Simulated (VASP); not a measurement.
# Nb in VASP: a series of runs, part 2 of 2

VASP 6.6.1. Earlier steps stand in the parts before.

## Step 4: Electric field gradients, LDA (zz strain of -1 %)

INCAR

```
SYSTEM = Nb
PREC = Accurate
ENCUT = 400
EDIFF = 1E-8
ISMEAR = -1
SIGMA = 0.03
LREAL = .FALSE.
LASPH = .TRUE.
NELM = 120
ALGO = Normal
ISIF = 2
LWAVE = .FALSE.
LCHARG = .FALSE.
GGA = CA
LEFG = .TRUE.
NBANDS = 12
GGA_COMPAT = .FALSE.
```

KPOINTS

```
Automatic mesh
0
G
  13 13 13
  0 0 0
```

POSCAR

```
Nb
1.0
    0.0000000000      2.1150000000      2.0938500000
    2.1150000000      0.0000000000      2.0938500000
    2.1150000000      2.1150000000      0.0000000000
Nb
1
Direct
    0.0000000000      0.0000000000      0.0000000000
```

Potentials or basis: VASP PAW LDA potentials, release 64 (Nb_sv).

Run with:

```
> cat potpaw_LDA.64/Nb_sv/POTCAR > POTCAR
> mpirun -np 1 vasp_std > vasp.out
```

OUTCAR:

```text
SYSTEM = Nb
   PREC = Accurate
   ENCUT = 400
   EDIFF = 1E-8
   ISMEAR = -1
   LREAL = .FALSE.
   LASPH = .TRUE.
   NELM = 120
   ISIF = 2
   GGA = CA

 ion  position               nearest neighbor table
   1  0.000  0.000  0.000-

  LATTYP: Found a body centered tetragonal cell.
 ALAT       =     2.9910616844
 C/A-ratio  =     1.4000714267

  Lattice vectors:

 A1 = (   0.0000000000,  -2.1150000000,  -2.0938500000)
 A2 = (   0.0000000000,   2.1150000000,  -2.0938500000)
 A3 = (   2.1150000000,   0.0000000000,   2.0938500000)

Analysis of symmetry for initial positions (statically):
=====================================================================
 Subroutine PRICEL returns:
 Original cell was already a primitive cell.

 Routine SETGRP: Setting up the symmetry group for a
 body centered tetragonal supercell.

[... 541 lines left out ...]

 VOLUME and BASIS-vectors are now :
 -----------------------------------------------------------------------------
  energy-cutoff  :      400.00
  volume of cell :       18.73
      direct lattice vectors                 reciprocal lattice vectors
     0.000000000  2.115000000  2.093850000    -0.236406619  0.236406619  0.238794565
     2.115000000  0.000000000  2.093850000     0.236406619 -0.236406619  0.238794565
     2.115000000  2.115000000  0.000000000     0.236406619  0.236406619 -0.238794565

 POSITION                                       TOTAL-FORCE (eV/Angst)
 -----------------------------------------------------------------------------------
      0.00000      0.00000      0.00000         0.000000     -0.000000      0.000000
 -----------------------------------------------------------------------------------
    total drift:                                0.000000      0.000000      0.000000

  FREE ENERGIE OF THE ION-ELECTRON SYSTEM (eV)
  ---------------------------------------------------
  free  energy   TOTEN  =       -10.8573387211 eV

  energy  without entropy=      -10.8522484088  energy(sigma->0) =      -10.85479356

 Electric field gradients (V/A^2)
---------------------------------------------------------------------
 ion       V_xx      V_yy      V_zz      V_xy      V_xz      V_yz
---------------------------------------------------------------------
   1      -4.315    -4.315     8.631    -0.000     0.000     0.000
---------------------------------------------------------------------

 Electric field gradients after diagonalization (V/A^2)
 (convention: |V_zz| > |V_xx| > |V_yy|)
----------------------------------------------------------------------
 ion       V_xx      V_yy      V_zz     asymmetry (V_yy - V_xx)/ V_zz
----------------------------------------------------------------------
   1      -4.315    -4.315     8.631       0.000
----------------------------------------------------------------------

           NMR quadrupolar parameters

 Cq : quadrupolar parameter    Cq=e*Q*V_zz/h
 eta: asymmetry parameters     (V_yy - V_xx)/ V_zz
 Q  : nuclear electric quadrupole moment in mb (millibarn)
----------------------------------------------------------------------
 ion       Cq(MHz)       eta       Q (mb)
----------------------------------------------------------------------
   1       0.021       0.000       1.000
----------------------------------------------------------------------
```

OSZICAR:

```text
N       E                     dE             d eps       ncg     rms          rms(c)
DAV:   1     0.958364595381E+02    0.95836E+02   -0.63153E+03  4792   0.892E+02
DAV:   2    -0.746678498005E+01   -0.10330E+03   -0.99585E+02  5412   0.348E+02
DAV:   3    -0.111794583458E+02   -0.37127E+01   -0.35726E+01  6968   0.566E+01
DAV:   4    -0.113738941571E+02   -0.19444E+00   -0.19306E+00  6508   0.115E+01
DAV:   5    -0.113812872566E+02   -0.73931E-02   -0.73914E-02  7104   0.196E+00    0.689E+00
DAV:   6    -0.109186993671E+02    0.46259E+00   -0.68711E-01  7576   0.990E+00    0.240E+00
DAV:   7    -0.108562474423E+02    0.62452E-01   -0.19000E-01  7780   0.498E+00    0.892E-01
DAV:   8    -0.108572990114E+02   -0.10516E-02   -0.10526E-02  5892   0.132E+00    0.540E-02
DAV:   9    -0.108573338997E+02   -0.34888E-04   -0.57037E-04  7936   0.251E-01    0.214E-02
DAV:  10    -0.108573388898E+02   -0.49901E-05   -0.73621E-06  5892   0.305E-02    0.114E-02
DAV:  11    -0.108573387457E+02    0.14414E-06   -0.42876E-06  6776   0.287E-02    0.210E-03
DAV:  12    -0.108573387171E+02    0.28534E-07   -0.17701E-07  6720   0.425E-03    0.472E-04
DAV:  13    -0.108573387211E+02   -0.39731E-08   -0.72515E-09  4616   0.136E-03
   1 F= -.10857339E+02 E0= -.10854794E+02  d E =-.509031E-02
```

Wall time 35 s (1 thread of Intel Xeon 8481C, shared host); peak memory 0.14 GiB.

What came out:

| Item | Value |
| --- | --- |
| Free energy | -10.8573 eV |
| Pressure | -9.5 GPa |
| Band gap on the k mesh | zero (an odd number of electrons rules out a gap without spin polarisation) |
| Largest electric field gradient by atom | Nb +8.6 V/Å² |

Levels at points of the mesh, in eV from the Fermi level:
| k point | band 2 | band 3 | band 4 | band 5 | band 6 | band 7 | band 8 | band 9 | band 10 | band 11 |
| --- | --- | --- | --- | --- | --- | --- | --- | --- | --- | --- |
| (0.00, 0.00, 0.00) | -29.99 | -29.99 | -29.99 | -6.16 | 0.07 | 0.07 | 0.19 | 2.61 | 2.76 | 11.91 |

Electric field gradients, principal values (V/Å²):
| atom | least | middle | greatest (by size) |
| --- | --- | --- | --- |
| 1 Nb | -4.315 | -4.315 | 8.631 |

Caveat: the cell differs from its parent crystal (zz strain of -1 %); the cell stands under tension; without QUAD_EFG the Cq values of the log hold for a quadrupole moment of 1 mb, not for the nuclei.

## Step 5: Electric field gradients, LDA (equal xy, yz and zx shear strains of +2 %)

INCAR

```
SYSTEM = Nb
  PREC = Accurate
  ENCUT = 400
  EDIFF = 1E-8
  ISMEAR = -1
  SIGMA = 0.03
  LREAL = .False.
  LASPH = .True.
  NELM = 120
  ALGO = Normal
  ISIF = 2
  LWAVE = .False.
  LCHARG = .False.
  LEFG = .True.
  NBANDS = 12
  GGA_COMPAT = .False.
```

KPOINTS

```
regular mesh
0
Gamma
  13 13 13
  0 0 0
```

POSCAR

```
Nb
1.0
    0.0423000000      2.1361500000      2.1361500000
    2.1361500000      0.0423000000      2.1361500000
    2.1361500000      2.1361500000      0.0423000000
Nb
1
Direct
    0.0000000000      0.0000000000      0.0000000000
```

Potentials or basis: VASP PAW LDA potentials, release 64 (Nb_sv).

Run with:

```
> cat potpaw_LDA.64/Nb_sv/POTCAR > POTCAR
> mpirun -np 1 vasp_std > vasp.out
```

OUTCAR:

```text
SYSTEM = Nb
   PREC = Accurate
   ENCUT = 400
   EDIFF = 1E-8
   ISMEAR = -1
   LREAL = .False.
   LASPH = .True.
   NELM = 120
   ISIF = 2

 ion  position               nearest neighbor table
   1  0.000  0.000  0.000-

  LATTYP: Found a trigonal (rhomboedric) cell.
 ALAT       =     3.0212684315
 COS(alpha) =     0.5197000882

  Lattice vectors:

 A1 = (   0.0423000000,   2.1361500000,   2.1361500000)
 A2 = (   2.1361500000,   0.0423000000,   2.1361500000)
 A3 = (   2.1361500000,   2.1361500000,   0.0423000000)

Analysis of symmetry for initial positions (statically):
=====================================================================
 Subroutine PRICEL returns:
 Original cell was already a primitive cell.

 Routine SETGRP: Setting up the symmetry group for a
 trigonal (rhombohedral) supercell.

 Subroutine GETGRP returns: Found 12 space group operations
 (whereof 12 operations were pure point group operations)
 out of a pool of 12 trial point group operations.
[... 540 lines left out ...]
 -----------------------------------------------------------------------------
  energy-cutoff  :      400.00
  volume of cell :       18.92
      direct lattice vectors                 reciprocal lattice vectors
     0.042300000  2.136150000  2.136150000    -0.241135688  0.236453442  0.236453442
     2.136150000  0.042300000  2.136150000     0.236453442 -0.241135688  0.236453442
     2.136150000  2.136150000  0.042300000     0.236453442  0.236453442 -0.241135688

 POSITION                                       TOTAL-FORCE (eV/Angst)
 -----------------------------------------------------------------------------------
      0.00000      0.00000      0.00000         0.000000     -0.000000      0.000000
 -----------------------------------------------------------------------------------
    total drift:                                0.000000      0.000000     -0.000000

  FREE ENERGIE OF THE ION-ELECTRON SYSTEM (eV)
  ---------------------------------------------------
  free  energy   TOTEN  =       -10.8495996862 eV

  energy  without entropy=      -10.8448805342  energy(sigma->0) =      -10.84724011

 Electric field gradients (V/A^2)
---------------------------------------------------------------------
 ion       V_xx      V_yy      V_zz      V_xy      V_xz      V_yz
---------------------------------------------------------------------
   1       0.000    -0.000     0.000    -2.339    -2.339    -2.339
---------------------------------------------------------------------

 Electric field gradients after diagonalization (V/A^2)
 (convention: |V_zz| > |V_xx| > |V_yy|)
----------------------------------------------------------------------
 ion       V_xx      V_yy      V_zz     asymmetry (V_yy - V_xx)/ V_zz
----------------------------------------------------------------------
   1       2.339     2.339    -4.678       0.000
----------------------------------------------------------------------

           NMR quadrupolar parameters

 Cq : quadrupolar parameter    Cq=e*Q*V_zz/h
 eta: asymmetry parameters     (V_yy - V_xx)/ V_zz
 Q  : nuclear electric quadrupole moment in mb (millibarn)
----------------------------------------------------------------------
 ion       Cq(MHz)       eta       Q (mb)
----------------------------------------------------------------------
   1      -0.011       0.000       1.000
----------------------------------------------------------------------
```

stdout:

```text
POSCAR found type information on POSCAR Nb
 POSCAR found :  1 types and       1 ions
 scaLAPACK will be used
 LDA part: xc-table for (Slater(with rela. corr.)+CA(PZ))
 , standard interpolation
 POSCAR, INCAR and KPOINTS ok, starting setup
 FFT: planning ... GRIDC
 FFT: planning ... GRID_SOFT
 FFT: planning ... GRID
 WAVECAR not read
 entering main loop
ion   1
```

It took 57 s on 1 thread of Intel Xeon (Emerald Rapids), shared host; peak memory 0.14 GiB.

Results:

| Property | Result |
| --- | --- |
| Free energy | -10.8496 eV |
| Pressure | -10.9 GPa |
| Band gap on the k mesh | zero (an odd number of electrons rules out a gap without spin polarisation) |
| Largest electric field gradient by atom | Nb -4.7 V/Å² |

Stress tensor (GPa, compression positive):
```
-10.92   0.96   0.96
  0.96 -10.92   0.96
  0.96   0.96 -10.92
```

Levels at points of the mesh, in eV from the Fermi level:
```
           k point  band 2  band 3  band 4  band 5  band 6  band 7  band 8  band 9  band 10  band 11
(0.00, 0.00, 0.00)  -30.08  -30.00  -30.00   -6.14   -0.18    0.25    0.25    2.67     2.67    11.89
```

Electric field gradients, principal values (V/Å²):
```
atom  least  middle  greatest (by size)
1 Nb  2.339   2.339              -4.678
```

Caveat: the cell differs from its parent crystal (equal xy, yz and zx shear strains of +2 %); the cell stands under tension; without QUAD_EFG the Cq values of the log hold for a quadrupole moment of 1 mb, not for the nuclei.

## Step 6: Electric field gradients, LDA (equal xx and yy strain of -1 %)

INCAR

```
SYSTEM = Nb
PREC = Accurate
ENCUT = 400
EDIFF = 1E-8
ISMEAR = -1
SIGMA = 0.03
LREAL = .False.
LASPH = .True.
NELM = 120
ALGO = Normal
ISIF = 2
LWAVE = .False.
LCHARG = .False.
GGA = CA
LEFG = .True.
NBANDS = 12
GGA_COMPAT = .False.
```

KPOINTS

```
Automatic mesh
0
Gamma
  13 13 13
  0 0 0
```

POSCAR

```
Nb
1.0
    0.0000000000      2.0938500000      2.1150000000
    2.0938500000      0.0000000000      2.1150000000
    2.0938500000      2.0938500000      0.0000000000
Nb
1
Direct
    0.0000000000      0.0000000000      0.0000000000
```

Potentials or basis: VASP PAW LDA potentials, release 64 (Nb_sv).

Run with:

```
> cat potpaw_LDA.64/Nb_sv/POTCAR > POTCAR
> mpirun -np 1 vasp_std > vasp.out
```

OUTCAR:

```text
SYSTEM = Nb
   PREC = Accurate
   ENCUT = 400
   EDIFF = 1E-8
   ISMEAR = -1
   LREAL = .False.
   LASPH = .True.
   NELM = 120
   ISIF = 2
   GGA = CA

 ion  position               nearest neighbor table
   1  0.000  0.000  0.000-

  LATTYP: Found a body centered tetragonal cell.
 ALAT       =     2.9611510676
 C/A-ratio  =     1.4284985479

  Lattice vectors:

 A1 = (  -2.0938500000,   0.0000000000,   2.1150000000)
 A2 = (   2.0938500000,   0.0000000000,   2.1150000000)
 A3 = (   0.0000000000,   2.0938500000,  -2.1150000000)

Analysis of symmetry for initial positions (statically):
=====================================================================
 Subroutine PRICEL returns:
 Original cell was already a primitive cell.

 Routine SETGRP: Setting up the symmetry group for a
 body centered tetragonal supercell.

 Subroutine GETGRP returns: Found 16 space group operations
 (whereof 16 operations were pure point group operations)
 out of a pool of 16 trial point group operations.

The static configuration has the point symmetry D_4h.

Analysis of symmetry for dynamics (positions and initial velocities):
=====================================================================
 Subroutine PRICEL returns:
 Original cell was already a primitive cell.

 Routine SETGRP: Setting up the symmetry group for a
 body centered tetragonal supercell.

 Subroutine GETGRP returns: Found 16 space group operations
 (whereof 16 operations were pure point group operations)
 out of a pool of 16 trial point group operations.

The dynamic configuration has the point symmetry D_4h.

 Subroutine INISYM returns: Found 16 space group operations
[... 162 lines left out ...]
     12      27.3905      0.00000
[... 331 lines left out ...]
 k-point    24 :       0.4615    0.1538    0.0000
  band No.  band energies     occupation
      1     -43.3154      2.00000
      2     -20.1449      2.00000
      3     -19.3628      2.00000
      4     -19.2708      2.00000
      5       7.7093      2.00000
      6       9.8790      2.00000
      7      10.9108      1.10000
      8      11.7139      0.00000
      9      15.7111      0.00000
     10      16.1784      0.00000
     11      21.8295      0.00000
     12      24.5236      0.00000

 [... further k-points ...]

------------------------ aborting loop because EDIFF is reached ----------------------------------------

  FORCE on cell =-STRESS in cart. coord.  units (eV):
  Direction    XX          YY          ZZ          XY          YZ          ZX
  --------------------------------------------------------------------------------------
  -------------------------------------------------------------------------------------
  Total       -1.0399250     -1.0399250     -0.6857948      0.0000000      0.0000000      0.0000000
  in kB      -89.8423461    -89.8423461    -59.2479452      0.0000000      0.0000000      0.0000000
  external PRESSURE =     -79.6442124 kB  Pullay stress =       0.0000000 kB

 VOLUME and BASIS-vectors are now :
 -----------------------------------------------------------------------------
  energy-cutoff  :      400.00
  volume of cell :       18.55
      direct lattice vectors                 reciprocal lattice vectors
     0.000000000  2.093850000  2.115000000    -0.238794565  0.238794565  0.236406619
     2.093850000  0.000000000  2.115000000     0.238794565 -0.238794565  0.236406619
     2.093850000  2.093850000  0.000000000     0.238794565  0.238794565 -0.236406619

 POSITION                                       TOTAL-FORCE (eV/Angst)
 -----------------------------------------------------------------------------------
      0.00000      0.00000      0.00000        -0.000000      0.000000      0.000000
 -----------------------------------------------------------------------------------
    total drift:                                0.000000      0.000000      0.000000

  FREE ENERGIE OF THE ION-ELECTRON SYSTEM (eV)
  ---------------------------------------------------
  free  energy   TOTEN  =       -10.8666511785 eV

  energy  without entropy=      -10.8616694774  energy(sigma->0) =      -10.86416033

 Electric field gradients (V/A^2)
---------------------------------------------------------------------
 ion       V_xx      V_yy      V_zz      V_xy      V_xz      V_yz
---------------------------------------------------------------------
   1       4.392     4.392    -8.784     0.000     0.000     0.000
---------------------------------------------------------------------

 Electric field gradients after diagonalization (V/A^2)
 (convention: |V_zz| > |V_xx| > |V_yy|)
----------------------------------------------------------------------
 ion       V_xx      V_yy      V_zz     asymmetry (V_yy - V_xx)/ V_zz
----------------------------------------------------------------------
   1       4.392     4.392    -8.784       0.000
----------------------------------------------------------------------

           NMR quadrupolar parameters

 Cq : quadrupolar parameter    Cq=e*Q*V_zz/h
 eta: asymmetry parameters     (V_yy - V_xx)/ V_zz
 Q  : nuclear electric quadrupole moment in mb (millibarn)
----------------------------------------------------------------------
 ion       Cq(MHz)       eta       Q (mb)
----------------------------------------------------------------------
   1      -0.021       0.000       1.000
----------------------------------------------------------------------
```

Wall time 37 s (1 thread of Intel Xeon 8481C, shared host); peak memory 0.14 GiB.

What came out:

| Property | Result |
| --- | --- |
| Free energy | -10.8667 eV |
| Pressure | -8.0 GPa |
| Band gap on the k mesh | zero (an odd number of electrons rules out a gap without spin polarisation) |
| Largest electric field gradient by atom | Nb -8.8 V/Å² |

Levels at points of the mesh, in eV from the Fermi level:
```
           k point  band 2  band 3  band 4  band 5  band 6  band 7  band 8  band 9  band 10  band 11
(0.00, 0.00, 0.00)  -29.97  -29.97  -29.97   -6.19    0.02    0.14    0.14    2.63     2.79    11.91
```

Electric field gradients, principal values (V/Å²):
| atom | least | middle | greatest (by size) |
| --- | --- | --- | --- |
| 1 Nb | 4.392 | 4.392 | -8.784 |

Caveat: the cell differs from its parent crystal (equal xx and yy strain of -1 %); the cell stands under tension; without QUAD_EFG the Cq values of the log hold for a quadrupole moment of 1 mb, not for the nuclei.

## Step 7: Summary

```csv
cell,gap on the mesh (eV),pressure (GPa)
"a = 2.976, b = 2.976, c = 2.961 Å, angles 60.2, 60.2, 59.7°, 1 atom",none,-8.0
"a = 2.961 Å, angles 61.3°, 1 atom",none,-11.1
"a = 2.976, b = 2.976, c = 2.991 Å, angles 59.8, 59.8, 60.3°, 1 atom",none,-9.5
"a = 3.021 Å, angles 58.7°, 1 atom",none,-10.9
```

Alike in all rows: task electric field gradients; level LDA; potentials or basis VASP PAW LDA potentials, release 64 (Nb_sv); no spin polarisation; k mesh 13 × 13 × 13; cutoff (eV) 400; smearing fermi-dirac 0.03 eV.

Caveats: the cell stands under tension.

Total energies depend on the potentials used, so only differences within one code and one set of settings carry meaning.
